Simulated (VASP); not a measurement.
# NbTe2Mo3 (P-3m1) in VASP: single point with PBE

Aim: the single point of NbTe2Mo3 with PBE.

All numbers are computed with VASP 6.6.1; they aren't measurements. Logs are shortened: lines on timing, memory, paths and dates and some standing lists are left out, and cuts for length are marked.

### 1 The cell of the first run

Symmetry: P-3m1, No. 164, trigonal system. The conventional cell has a = 3.250 Å, b = 3.250 Å, c = 12.370 Å, α = 90.00°, β = 90.00°, γ = 120.00°. Within 3.5 Å of Nb (site symmetry -3m) lie 6 Mo at 2.69 Å and 6 Nb at 3.25 Å. Te (site symmetry 3m) has 6 Mo at 2.80 to 2.88 Å and 6 Te at 3.25 Å within 3.7 Å. Mo (site symmetry -3m) has 6 Te at 2.80 Å and 6 Mo at 3.25 Å within 3.7 Å. Mo (site symmetry 3m) has 3 Nb at 2.69 Å and 3 Te at 2.88 Å and 6 Mo at 3.25 Å within 3.5 Å.

The cell was built from a structure type or drawn by symmetry, and may not be a known phase.

### 2 Single point, PBE

INCAR reads:

```
PREC = Accurate ; ENCUT = 500
EDIFF = 1E-6 ; ISMEAR = 0
SIGMA = 0.2 ; LREAL = False
LASPH = True ; NELM = 120
ALGO = Normal ; ISIF = 2
LWAVE = False ; LCHARG = False
GGA = PE ; NBANDS = 42
GGA_COMPAT = False
```

KPOINTS reads:

```
Automatic mesh
0
Gamma
  5 5 2
```

POSCAR reads:

```
NbTe2Mo3
1.0
    3.2498166962     -0.0000000023      0.0000000000
   -1.6249083461      2.8144238177      0.0000000000
    0.0000000000      0.0000000000     12.3703272045
Nb Te Mo
1 2 3
Direct
    0.0000000000      0.0000000000      0.0000000000
    0.3333333333      0.6666666667      0.6676375648
    0.6666666667      0.3333333333      0.3323624352
    0.0000000000      0.0000000000      0.5000000000
    0.3333333333      0.6666666667      0.1559857856
    0.6666666667      0.3333333333      0.8440142144
```

Potentials or basis: VASP PAW PBE potentials, release 64 (Nb_sv, Te, Mo_sv).

Started as:

```console
> cat potpaw_PBE.64/Nb_sv/POTCAR potpaw_PBE.64/Te/POTCAR potpaw_PBE.64/Mo_sv/POTCAR > POTCAR
> mpirun -np 1 vasp_std > vasp.out
```

OUTCAR:

```text
PREC = Accurate
   ENCUT = 500
   EDIFF = 1E-6
   ISMEAR = 0
   LREAL = False
   LASPH = True
   NELM = 120
   ISIF = 2
   GGA = PE

 ion  position               nearest neighbor table
   1  0.000  0.000  0.000-   5 2.69   6 2.69   5 2.69   6 2.69   6 2.69   5 2.69
   2  0.333  0.667  0.668-   4 2.80   4 2.80   4 2.80   6 2.88   6 2.88   6 2.88
   3  0.667  0.333  0.332-   4 2.80   4 2.80   4 2.80   5 2.88   5 2.88   5 2.88
   4  0.000  0.000  0.500-   2 2.80   3 2.80   2 2.80   3 2.80   3 2.80   2 2.80
   5  0.333  0.667  0.156-   1 2.69   1 2.69   1 2.69   3 2.88   3 2.88   3 2.88
   6  0.667  0.333  0.844-   1 2.69   1 2.69   1 2.69   2 2.88   2 2.88   2 2.88

  LATTYP: Found a hexagonal cell.
 ALAT       =     3.2498166962
 C/A-ratio  =     3.8064692138

  Lattice vectors:

 A1 = (   3.2498166962,  -0.0000000023,   0.0000000000)
 A2 = (  -1.6249083461,   2.8144238177,   0.0000000000)
 A3 = (   0.0000000000,   0.0000000000,  12.3703272045)

Analysis of symmetry for initial positions (statically):
=====================================================================
 Subroutine PRICEL returns:
 Original cell was already a primitive cell.

 Routine SETGRP: Setting up the symmetry group for a
 hexagonal supercell.

 Subroutine GETGRP returns: Found 12 space group operations
 (whereof 12 operations were pure point group operations)
 out of a pool of 24 trial point group operations.

The static configuration has the point symmetry D_3d.

Analysis of symmetry for dynamics (positions and initial velocities):
=====================================================================
 Subroutine PRICEL returns:
 Original cell was already a primitive cell.

 Routine SETGRP: Setting up the symmetry group for a
 hexagonal supercell.

 Subroutine GETGRP returns: Found 12 space group operations
 (whereof 12 operations were pure point group operations)
 out of a pool of 24 trial point group operations.

The dynamic configuration has the point symmetry D_3d.

 Subroutine INISYM returns: Found 12 space group operations
 (whereof 12 operations are pure point group operations),
 and found     1 'primitive' translations

----------------------------------------------------------------------------------------

                                     Primitive cell

  volume of cell :     113.1435

  direct lattice vectors                    reciprocal lattice vectors
     3.249816696 -0.000000002  0.000000000     0.307709663  0.177656256  0.000000000
    -1.624908346  2.814423818  0.000000000     0.000000000  0.355312513  0.000000000
     0.000000000  0.000000000 12.370327205     0.000000000  0.000000000  0.080838605

  length of vectors
     3.249816696  3.249816696 12.370327205     0.355312513  0.355312513  0.080838605

  position of ions in fractional coordinates (direct lattice)
     0.000000000  0.000000000  0.000000000
     0.333333333  0.666666667  0.667637565
     0.666666667  0.333333333  0.332362435
     0.000000000  0.000000000  0.500000000
     0.333333333  0.666666667  0.155985786
     0.666666667  0.333333333  0.844014214

  ion indices of the primitive-cell ions
   primitive index   ion index
                 1           1
                 2           2
                 3           3
                 4           4
                 5           5
                 6           6

----------------------------------------------------------------------------------------

 KPOINTS: Automatic mesh

Automatic generation of k-mesh.
 Grid dimensions read from file:
 generate k-points for:    5    5    2

 Generating k-lattice:

  Cartesian coordinates                     Fractional coordinates (reciprocal lattice)
     0.061541933  0.035531251  0.000000000     0.200000000  0.000000000  0.000000000
     0.000000000  0.071062503  0.000000000     0.000000000  0.200000000  0.000000000
     0.000000000  0.000000000  0.040419303     0.000000000  0.000000000  0.500000000

  Length of vectors
     0.071062503  0.071062503  0.040419303

  Shift w.r.t. Gamma in fractional coordinates (k-lattice)
     0.000000000  0.000000000  0.000000000

 Subroutine IBZKPT returns following result:
 ===========================================

 Found     10 irreducible k-points:

 Following reciprocal coordinates:
            Coordinates               Weight
  0.000000  0.000000  0.000000      1.000000
  0.200000  0.000000  0.000000      6.000000
  0.400000  0.000000  0.000000      6.000000
  0.200000  0.200000  0.000000      6.000000
  0.400000  0.200000  0.000000      6.000000
  0.000000  0.000000  0.500000      1.000000
  0.200000  0.000000  0.500000      6.000000
  0.400000  0.000000  0.500000      6.000000
  0.200000  0.200000  0.500000      6.000000
  0.400000  0.200000  0.500000      6.000000
   k-points           NKPTS =     10   k-points in BZ     NKDIM =     10   number of bands    NBANDS=     42
   number of dos      NEDOS =    301   number of ions     NIONS =      6
   total plane-waves  NPLWV =  51840
   dimension x,y,z NGX =    24 NGY =   24 NGZ =   90
   dimension x,y,z NGXF=    48 NGYF=   48 NGZF=  180
   ions per type =               1   2   3
   NGX,Y,Z   is equivalent  to a cutoff of  12.28, 12.28, 12.10 a.u.
   NGXF,Y,Z  is equivalent  to a cutoff of  24.55, 24.55, 24.19 a.u.
 SYSTEM =  unknown system
   PREC   = accura    normal or accurate (medium, high low for compatibility)
   ISTART =      0    job   : 0-new  1-cont  2-samecut
   ICHARG =      2    charge: 1-file 2-atom 10-const
   ISPIN  =      1    spin polarized calculation?
   LNONCOLLINEAR =      F non collinear calculations
   LSORBIT =      F    spin-orbit coupling
   LASPH  =      T    aspherical Exc in radial PAW
   ENCUT  =  500.0 eV  36.75 Ry    6.06 a.u.   5.93  5.93 22.55*2*pi/ulx,y,z
   NELM   =    120;   NELMIN=  2; NELMDL= -5     # of ELM steps
   EDIFF  = 0.1E-05   stopping-criterion for ELM
   LREAL  =      F    real-space projection
   EDIFFG = 0.1E-04   stopping-criterion for IOM
   NSW    =      0    number of steps for IOM
   IBRION =     -1    ionic relax: 0-MD 1-quasi-New 2-CG
   NFREE  =      0    steps in history (QN), initial steepest desc. (CG)
   ISIF   =      2    stress and relaxation
   ISYM   =      2    0-nonsym 1-usesym 2-fastsym
   POTIM  = 0.5000    time-step for ionic-motion
   TEBEG  =    0.0;   TEEND  =   0.0 temperature during run
   PSTRESS=    0.0 pullay stress
   NELECT =      67.0000    total number of electrons
   NUPDOWN=      -1.0000    fix difference up-down
   EMIN   =  10.00;   EMAX   =-10.00  energy-range for DOS
   EFERMI =   0.00;   METHOD = LEGACY
   ISMEAR =     0;   SIGMA  =   0.20  broadening in eV -4-tet -1-fermi 0-gaus
   EFERMI_NEDOS =   21; number of points for ismear=-14 and -15
   IALGO  =     38    algorithm
   IMIX   =      4    mixing-type and parameters
     AMIX     =   0.40;   BMIX     =  1.00
     AMIX_MAG =   1.60;   BMIX_MAG =  1.00
  volume/ion in A,a.u.               =      18.86       127.25
  Fermi-wavevector in a.u.,A,eV,Ry     =   1.374748  2.597898 25.714105  1.889933
  Thomas-Fermi vector in A             =   2.500147
   LORBIT       =      0    0 simple, 1 ext, 2 COOP (PROOUT), +10 PAW based schemes
   GGA     = PE    functional components
   LHFCALC =     F    Hartree Fock is set to
   AEXX    =    0.0000 exact exchange contribution
   IVDW    =     0    specifies the selected vdW correction
   LEPSILON=     F    determine dielectric tensor
   LRPA    =     F    only Hartree local field effects (RPA)
 non-spin polarized calculation
 Gauss-broadening in eV      SIGMA  =   0.20
  energy-cutoff  :      500.00
  volume of cell :      113.14
 maximum number of plane-waves:      2892
 NGX is ok and might be reduce to    24
   NGX = 11   NGY = 11   NGZ = 45

 number of electron      67.0000000 magnetization

 Free energy of the ion-electron system (eV)
  ---------------------------------------------------
  ext. energy  EPLUGINS =         0.00000000
  ---------------------------------------------------
  free energy    TOTEN  =       -46.86054897 eV

  energy without entropy =      -46.72745522  energy(sigma->0) =      -46.79400210

 E-fermi :  11.5147     XC(G=0): -12.1584

 val. band max:       11.5050964669   @ k =   0.2000   0.0000   0.0000
 cond. band min:      11.5153263844   @ k =   0.4000   0.0000   0.5000
 fundamental gap:      0.0102299175
 Fermi energy:        11.5146975979

 k-point     1 :       0.0000    0.0000    0.0000
  band No.  band energies     occupation
      1     -49.3662      2.00000
      2     -49.2592      2.00000
      3     -49.2560      2.00000
      4     -43.0409      2.00000
      5     -23.5353      2.00000
      6     -23.4827      2.00000
[... 34 lines left out ...]
     41      14.3647      0.00000
     42      14.4589      0.00000

 k-point     2 :       0.2000    0.0000    0.0000
  band No.  band energies     occupation
      1     -49.3567      2.00000
      2     -49.2489      2.00000
      3     -49.2466      2.00000
      4     -43.0263      2.00000
      5     -23.5164      2.00000
      6     -23.4554      2.00000
[... 34 lines left out ...]
     41      13.6091      0.00000
     42      14.4228      0.00000

 k-point     3 :       0.4000    0.0000    0.0000
  band No.  band energies     occupation
      1     -49.3414      2.00000
      2     -49.2320      2.00000
      3     -49.2313      2.00000
      4     -43.0026      2.00000
      5     -23.6011      2.00000
      6     -23.5133      2.00000
[... 34 lines left out ...]
     41      14.0709      0.00000
     42      14.1968      0.00000

 k-point     4 :       0.2000    0.2000    0.0000
  band No.  band energies     occupation
      1     -49.3444      2.00000
      2     -49.2353      2.00000
      3     -49.2342      2.00000
      4     -43.0071      2.00000
      5     -23.5468      2.00000
      6     -23.4919      2.00000
[... 34 lines left out ...]
     41      14.0051      0.00000
     42      14.2899      0.00000

 k-point     5 :       0.4000    0.2000    0.0000
  band No.  band energies     occupation
      1     -49.3367      2.00000
      2     -49.2268      2.00000
      3     -49.2267      2.00000
      4     -42.9952      2.00000
      5     -23.5941      2.00000
      6     -23.5039      2.00000
[... 34 lines left out ...]
     41      14.5776      0.00000
     42      14.6917      0.00000

 k-point     6 :       0.0000    0.0000    0.5000
  band No.  band energies     occupation
      1     -49.3661      2.00000
      2     -49.2592      2.00000
      3     -49.2560      2.00000
      4     -43.0409      2.00000
      5     -23.5348      2.00000
      6     -23.4835      2.00000
[... 34 lines left out ...]
     41      13.7808      0.00000
     42      13.7808      0.00000

 k-point     7 :       0.2000    0.0000    0.5000
  band No.  band energies     occupation
      1     -49.3567      2.00000
      2     -49.2489      2.00000
      3     -49.2466      2.00000
      4     -43.0263      2.00000
      5     -23.5163      2.00000
      6     -23.4559      2.00000
[... 34 lines left out ...]
     41      13.7035      0.00000
     42      14.0723      0.00000

 k-point     8 :       0.4000    0.0000    0.5000
  band No.  band energies     occupation
      1     -49.3414      2.00000
      2     -49.2320      2.00000
      3     -49.2313      2.00000
      4     -43.0026      2.00000
      5     -23.6011      2.00000
      6     -23.5132      2.00000
[... 34 lines left out ...]
     41      14.3914      0.00000
     42      14.7856      0.00000

 k-point     9 :       0.2000    0.2000    0.5000
  band No.  band energies     occupation
      1     -49.3443      2.00000
      2     -49.2353      2.00000
      3     -49.2342      2.00000
      4     -43.0071      2.00000
      5     -23.5468      2.00000
      6     -23.4919      2.00000
[... 34 lines left out ...]
     41      13.9381      0.00000
     42      14.1747      0.00000

 k-point    10 :       0.4000    0.2000    0.5000
  band No.  band energies     occupation
      1     -49.3367      2.00000
      2     -49.2268      2.00000
      3     -49.2267      2.00000
      4     -42.9952      2.00000
      5     -23.5941      2.00000
      6     -23.5037      2.00000
[... 34 lines left out ...]
     41      14.2246      0.00000
     42      14.5982      0.00000

------------------------ aborting loop because EDIFF is reached ----------------------------------------

  FORCE on cell =-STRESS in cart. coord.  units (eV):
  Direction    XX          YY          ZZ          XY          YZ          ZX
  --------------------------------------------------------------------------------------
  -------------------------------------------------------------------------------------
  Total        0.0241417      0.0241417      0.5671616      0.0000000     -0.0000000     -0.0000000
  in kB        0.3418609      0.3418609      8.0313367      0.0000000     -0.0000000     -0.0000000
  external PRESSURE =       2.9050195 kB  Pullay stress =       0.0000000 kB

 VOLUME and BASIS-vectors are now :
 -----------------------------------------------------------------------------
  energy-cutoff  :      500.00
  volume of cell :      113.14
      direct lattice vectors                 reciprocal lattice vectors
     3.249816696 -0.000000002  0.000000000     0.307709663  0.177656256  0.000000000
    -1.624908346  2.814423818  0.000000000     0.000000000  0.355312513  0.000000000
     0.000000000  0.000000000 12.370327205     0.000000000  0.000000000  0.080838605

 POSITION                                       TOTAL-FORCE (eV/Angst)
 -----------------------------------------------------------------------------------
      0.00000      0.00000      0.00000        -0.000000      0.000000      0.000000
      0.00000      1.87628      8.25890        -0.000000      0.000000     -0.031878
      1.62491      0.93814      4.11143        -0.000000      0.000000      0.031878
      0.00000      0.00000      6.18516        -0.000000      0.000000      0.000000
      0.00000      1.87628      1.92960        -0.000000      0.000000      0.003847
      1.62491      0.93814     10.44073         0.000000     -0.000000     -0.003847
 -----------------------------------------------------------------------------------
    total drift:                                0.000000      0.000000     -0.000000

  FREE ENERGIE OF THE ION-ELECTRON SYSTEM (eV)
  ---------------------------------------------------
  free  energy   TOTEN  =       -46.8605489744 eV

  energy  without entropy=      -46.7274552232  energy(sigma->0) =      -46.79400210
```

It took 42 s on 1 thread of AMD EPYC 9R45 (Zen 5), shared host; peak memory 0.2 GiB.

What came out:

```yaml
Free_energy: -46.8605 eV
Pressure: 0.3 GPa
Largest_force: 0.032 eV/Å
Band_gap_on_the_k_mesh: zero (an odd number of electrons rules out a gap without spin polarisation)
```

Forces on the atoms (eV/Å):
```
Nb   0.000  0.000  0.000
Te   0.000  0.000 -0.032
Te   0.000  0.000  0.032
Mo   0.000  0.000  0.000
Mo   0.000  0.000  0.004
Mo   0.000  0.000 -0.004
```

Caveat: the k points lie up to 0.45 Å⁻¹ apart, too coarse for converged energies and pressures of a metal; spin-orbit coupling is left out, which moves the levels of the heavy elements.
